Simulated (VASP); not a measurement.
Wanted: the native input for a VASP 6.6.1 run.

```
Task                   : relaxation of shape and atoms at fixed volume
Functional             : PBEsol
Potentials or basis    : VASP PAW PBE potentials, release 64 (Sn_d, O)
Cutoff                 : 600 eV
k mesh                 : 10 × 10 × 10
Occupations            : gaussian, width 0.02 eV
Spin                   : no spin polarisation
Dipole correction      : no
Further INCAR settings : ALGO = Normal; EDIFF = 1e-06; IBRION = 2; EDIFFG = -0.01; NSW = 50; ISIF = 4
```

The structure of SnO2 lies in POSCAR:

```
SnO2
1.0
   -1.9690998455      1.9690998455      4.9976817512
    1.9690998455     -1.9690998455      4.9976817512
    1.9690998455      1.9690998455     -4.9976817512
Sn O
2 4
Direct
    0.7500000000      0.2500000000      0.5000000000
    0.0000000000      0.0000000000      0.0000000000
    0.7953377679      0.7953377679      0.0000000000
    0.9546622321      0.4546622321      0.5000000000
    0.2046622321      0.2046622321      0.0000000000
    0.5453377679      0.0453377679      0.5000000000
```

These files were run (other wordings do the same):

INCAR

```
PREC = Accurate ; ENCUT = 600
EDIFF = 1E-6 ; ISMEAR = 0
SIGMA = 0.02 ; LREAL = False
LASPH = True ; NELM = 60
ALGO = Normal ; ISIF = 4
LWAVE = False ; LCHARG = False
GGA = PS ; IBRION = 2
NSW = 50 ; EDIFFG = -0.01
```

KPOINTS

```
Automatic mesh
0
Gamma
  10 10 10
```

Potentials or basis: VASP PAW PBE potentials, release 64 (Sn_d, O).

Launch:

```console
$ cat potpaw_PBE.64/Sn_d/POTCAR potpaw_PBE.64/O/POTCAR > POTCAR
$ mpirun -np 1 vasp_std > vasp.out
```

It gave:

| Quantity | Value |
| --- | --- |
| Energy gained by relaxing | 1.6 meV/atom |
| Ionic steps | 5 |
| Pressure after relaxing | 11.0 GPa |
| Largest force after relaxing | 0.009 eV/Å |
| Band gap on the k mesh | 2.05 eV (least direct gap 2.57 eV) |

Caveat: the PAW data sets were made with another functional, which shifts forces and pressure a little; spin-orbit coupling is left out, which moves the levels of the heavy elements.

Wall time 46 min on 1 thread of Intel Xeon 8259CL (shared host), peak memory 0.49 GiB.
